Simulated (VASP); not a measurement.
# HgTe (I-4m2) in VASP: further runs, part 2 of 2

VASP 6.6.1.

## (3) Single point, r2SCAN

POSCAR

```
HgTe
1.0
    4.5807370380     -0.0000000138     -0.0000000404
   -3.5190043789      2.9325347385     -0.0000000404
   -0.5308662915     -1.4662672574      4.3071328192
Hg Te
1 1
Direct
    0.2500000000      0.7500000000      0.5000000000
    0.0000000000      0.0000000000      0.0000000000
```

INCAR.step1

```
SYSTEM = HgTe
PREC = Accurate
ENCUT = 550
ISMEAR = -1
SIGMA = 0.05
LREAL = .False.
LASPH = .True.
NELM = 120
NBANDS = 16
GGA = PE
ALGO = Normal
EDIFF = 1E-5
LWAVE = .True.
LCHARG = .False.
GGA_COMPAT = .False.
```

INCAR.step2

```
SYSTEM = HgTe
PREC = Accurate
ENCUT = 550
EDIFF = 1E-6
ISMEAR = -1
SIGMA = 0.05
LREAL = .False.
LASPH = .True.
NELM = 120
ALGO = Normal
ISIF = 2
LWAVE = .False.
LCHARG = .False.
METAGGA = R2SCAN
LMIXTAU = .True.
NBANDS = 16
ISTART = 1
GGA_COMPAT = .False.
```

KPOINTS

```
regular mesh
0
Gamma
  4 4 4
  0 0 0
```

Potentials or basis: VASP PAW PBE potentials, release 64 (Hg, Te).

Launch:

```sh
$ cat potpaw_PBE.64/Hg/POTCAR potpaw_PBE.64/Te/POTCAR > POTCAR
$ cp INCAR.step1 INCAR
$ mpirun -np 1 vasp_std > vasp.out
$ cp INCAR.step2 INCAR
$ mpirun -np 1 vasp_std > vasp.out
```

OUTCAR:

```text
SYSTEM = HgTe
   PREC = Accurate
   ENCUT = 550
   EDIFF = 1E-6
   ISMEAR = -1
   LREAL = .False.
   LASPH = .True.
   NELM = 120
   ISIF = 2
   METAGGA = R2SCAN
   ISTART = 1

 ion  position               nearest neighbor table
   1  0.250  0.750  0.500-   2 3.14   2 3.14   2 3.14   2 3.14
   2  0.000  0.000  0.000-   1 3.14   1 3.14   1 3.14   1 3.14

  LATTYP: Found a body centered tetragonal cell.
 ALAT       =     6.0912055906
 C/A-ratio  =     0.5120200962

  Lattice vectors:

 A1 = (   4.5807370380,  -0.0000000138,  -0.0000000404)
 A2 = (  -3.5190043789,   2.9325347385,  -0.0000000404)
 A3 = (  -0.5308662915,  -1.4662672574,   4.3071328192)

Analysis of symmetry for initial positions (statically):
=====================================================================
 Subroutine PRICEL returns:
 Original cell was already a primitive cell.

 Routine SETGRP: Setting up the symmetry group for a
 body centered tetragonal supercell.

 Subroutine GETGRP returns: Found  8 space group operations
 (whereof  8 operations were pure point group operations)
 out of a pool of 16 trial point group operations.

The static configuration has the point symmetry D_2d.

Analysis of symmetry for dynamics (positions and initial velocities):
=====================================================================
 Subroutine PRICEL returns:
 Original cell was already a primitive cell.

 Routine SETGRP: Setting up the symmetry group for a
 body centered tetragonal supercell.

 Subroutine GETGRP returns: Found  8 space group operations
 (whereof  8 operations were pure point group operations)
 out of a pool of 16 trial point group operations.

The dynamic configuration has the point symmetry D_2d.

 Subroutine INISYM returns: Found  8 space group operations
 (whereof  8 operations are pure point group operations),
 and found     1 'primitive' translations

----------------------------------------------------------------------------------------

                                     Primitive cell

  volume of cell :      57.8584

  direct lattice vectors                    reciprocal lattice vectors
     4.580737038 -0.000000014 -0.000000040     0.218305482  0.261963803  0.116086499
    -3.519004379  2.932534738 -0.000000040     0.000000002  0.341001932  0.116086499
    -0.530866291 -1.466267257  4.307132819     0.000000002  0.000000006  0.232173014

  length of vectors
     4.580737038  4.580737038  4.580737038     0.360219923  0.360219923  0.232173014

  position of ions in fractional coordinates (direct lattice)
     0.250000000  0.750000000  0.500000000
     0.000000000  0.000000000  0.000000000

  ion indices of the primitive-cell ions
   primitive index   ion index
                 1           1
                 2           2

----------------------------------------------------------------------------------------

 KPOINTS: regular mesh

Automatic generation of k-mesh.
 Grid dimensions read from file:
 generate k-points for:    4    4    4

 Generating k-lattice:

  Cartesian coordinates                     Fractional coordinates (reciprocal lattice)
     0.054576371  0.065490951  0.029021625     0.250000000  0.000000000 -0.000000000
     0.000000001  0.085250483  0.029021625     0.000000000  0.250000000  0.000000000
     0.000000001  0.000000001  0.058043254    -0.000000000  0.000000000  0.250000000

  Length of vectors
     0.090054981  0.090054981  0.058043254

  Shift w.r.t. Gamma in fractional coordinates (k-lattice)
     0.000000000  0.000000000  0.000000000

 Subroutine IBZKPT returns following result:
 ===========================================

 Found     13 irreducible k-points:

 Following reciprocal coordinates:
            Coordinates               Weight
  0.000000  0.000000  0.000000      1.000000
  0.250000  0.000000 -0.000000      8.000000
  0.500000  0.000000 -0.000000      4.000000
  0.250000  0.250000 -0.000000      8.000000
  0.500000  0.250000 -0.000000     16.000000
 -0.250000  0.250000 -0.000000      4.000000
  0.500000  0.500000 -0.000000      2.000000
  0.250000  0.250000  0.250000      2.000000
 -0.250000  0.250000  0.250000      4.000000
  0.500000  0.500000  0.250000      4.000000
 -0.250000  0.500000  0.250000      8.000000
 -0.250000 -0.250000  0.250000      2.000000
  0.500000  0.500000  0.500000      1.000000
   k-points           NKPTS =     13   k-points in BZ     NKDIM =     13   number of bands    NBANDS=     16
   number of dos      NEDOS =    301   number of ions     NIONS =      2
   total plane-waves  NPLWV =  46656
   dimension x,y,z NGX =    36 NGY =   36 NGZ =   36
   dimension x,y,z NGXF=    72 NGYF=   72 NGZF=   72
   ions per type =               1   1
   NGX,Y,Z   is equivalent  to a cutoff of  13.07, 13.07, 13.07 a.u.
   NGXF,Y,Z  is equivalent  to a cutoff of  26.13, 26.13, 26.13 a.u.
 SYSTEM =  HgTe
   PREC   = accura    normal or accurate (medium, high low for compatibility)
   ISTART =      1    job   : 0-new  1-cont  2-samecut
   ICHARG =      0    charge: 1-file 2-atom 10-const
   ISPIN  =      1    spin polarized calculation?
   LNONCOLLINEAR =      F non collinear calculations
   LSORBIT =      F    spin-orbit coupling
   LASPH  =      T    aspherical Exc in radial PAW
   ENCUT  =  550.0 eV  40.42 Ry    6.36 a.u.   8.76  8.76  8.76*2*pi/ulx,y,z
   NELM   =    120;   NELMIN=  2; NELMDL=  0     # of ELM steps
   EDIFF  = 0.1E-05   stopping-criterion for ELM
   LREAL  =      F    real-space projection
   EDIFFG = 0.1E-04   stopping-criterion for IOM
   NSW    =      0    number of steps for IOM
   IBRION =     -1    ionic relax: 0-MD 1-quasi-New 2-CG
   NFREE  =      0    steps in history (QN), initial steepest desc. (CG)
   ISIF   =      2    stress and relaxation
   ISYM   =      2    0-nonsym 1-usesym 2-fastsym
   POTIM  = 0.5000    time-step for ionic-motion
   TEBEG  =    0.0;   TEEND  =   0.0 temperature during run
   PSTRESS=    0.0 pullay stress
   NELECT =      18.0000    total number of electrons
   NUPDOWN=      -1.0000    fix difference up-down
   EMIN   =  10.00;   EMAX   =-10.00  energy-range for DOS
   EFERMI =   0.00;   METHOD = LEGACY
   ISMEAR =    -1;   SIGMA  =   0.05  broadening in eV -4-tet -1-fermi 0-gaus
   EFERMI_NEDOS =   21; number of points for ismear=-14 and -15
   IALGO  =     38    algorithm
   IMIX   =      4    mixing-type and parameters
     AMIX     =   0.40;   BMIX     =  1.00
     AMIX_MAG =   1.60;   BMIX_MAG =  1.00
  volume/ion in A,a.u.               =      28.93       195.22
  Fermi-wavevector in a.u.,A,eV,Ry     =   1.109286  2.096246 16.742169  1.230515
  Thomas-Fermi vector in A             =   2.245823
   LORBIT       =      0    0 simple, 1 ext, 2 COOP (PROOUT), +10 PAW based schemes
   METAGGA = R2SCAN    functional components
   LHFCALC =     F    Hartree Fock is set to
   AEXX    =    0.0000 exact exchange contribution
   IVDW    =     0    specifies the selected vdW correction
   LEPSILON=     F    determine dielectric tensor
   LRPA    =     F    only Hartree local field effects (RPA)
 non-spin polarized calculation
  energy-cutoff  :      550.00
  volume of cell :       57.86
 maximum number of plane-waves:      1710
   NGX = 17   NGY = 17   NGZ = 17

 number of electron      18.0000002 magnetization

 Free energy of the ion-electron system (eV)
  ---------------------------------------------------
  ext. energy  EPLUGINS =         0.00000000
  ---------------------------------------------------
  free energy    TOTEN  =       -74.72266685 eV

  energy without entropy =      -74.71676437  energy(sigma->0) =      -74.71971561

 E-fermi :   3.9473     XC(G=0): -10.3486

 val. band max:        3.4375558931   @ k =  -0.2500   0.5000   0.2500
 cond. band min:       3.9544403960   @ k =  -0.2500  -0.2500   0.2500
 fundamental gap:      0.5168845029
 Fermi energy:         3.9472897290

 k-point     1 :       0.0000    0.0000    0.0000
  band No.  band energies     occupation
      1      -8.5254      2.00000
      2      -3.6592      2.00000
      3      -2.9060      2.00000
      4      -2.8420      2.00000
      5      -2.4448      2.00000
      6      -2.4448      2.00000
[... 8 lines left out ...]
     15      14.7644      0.00000
     16      16.1830      0.00000
[... 210 lines left out ...]
 k-point    13 :       0.5000    0.5000    0.5000
  band No.  band energies     occupation
      1      -7.8852      2.00000
      2      -3.6943      2.00000
      3      -2.6316      2.00000
      4      -2.4148      2.00000
      5      -2.4148      2.00000
      6      -2.2966      2.00000
[... 8 lines left out ...]
     15      18.5420      0.00000
     16      18.5675      0.00000

------------------------ aborting loop because EDIFF is reached ----------------------------------------

  FORCE on cell =-STRESS in cart. coord.  units (eV):
  Direction    XX          YY          ZZ          XY          YZ          ZX
  --------------------------------------------------------------------------------------
  -------------------------------------------------------------------------------------
  Total       -1.4765715      2.1703378     -2.0267332      1.5195617     -0.0000001     -0.0000000
  in kB      -40.8882275     60.0995376    -56.1229357     42.0786818     -0.0000032     -0.0000012
  external PRESSURE =     -12.3038752 kB  Pullay stress =       0.0000000 kB

 VOLUME and BASIS-vectors are now :
 -----------------------------------------------------------------------------
  energy-cutoff  :      550.00
  volume of cell :       57.86
      direct lattice vectors                 reciprocal lattice vectors
     4.580737038 -0.000000014 -0.000000040     0.218305482  0.261963803  0.116086499
    -3.519004379  2.932534738 -0.000000040     0.000000002  0.341001932  0.116086499
    -0.530866291 -1.466267257  4.307132819     0.000000002  0.000000006  0.232173014

 POSITION                                       TOTAL-FORCE (eV/Angst)
 -----------------------------------------------------------------------------------
     -1.75950      1.46627      2.15357         0.000000     -0.000000      0.000000
      0.00000      0.00000      0.00000        -0.000000      0.000000     -0.000000
 -----------------------------------------------------------------------------------
    total drift:                               -0.000000      0.000000      0.000000

  FREE ENERGIE OF THE ION-ELECTRON SYSTEM (eV)
  ---------------------------------------------------
  free  energy   TOTEN  =       -74.7226668457 eV

  energy  without entropy=      -74.7167643697  energy(sigma->0) =      -74.71971561
```

Run time: 57 s. Hardware: 1 thread of Intel Xeon 8481C, shared host; peak memory 0.22 GiB.

Results:

* Free energy: -74.7227 eV
* Pressure: -1.2 GPa
* Band gap on the k mesh: zero (bands 9 and 10 overlap by 2.42 eV)

Caveat: the k points lie up to 0.57 Å⁻¹ apart, too coarse for converged energies and pressures of a metal; the PAW data sets were made with another functional, which shifts forces and pressure a little; spin-orbit coupling is left out, which moves the levels of the heavy elements.

The gap in the log of VASP goes by the Fermi energy; the results here count the filled bands.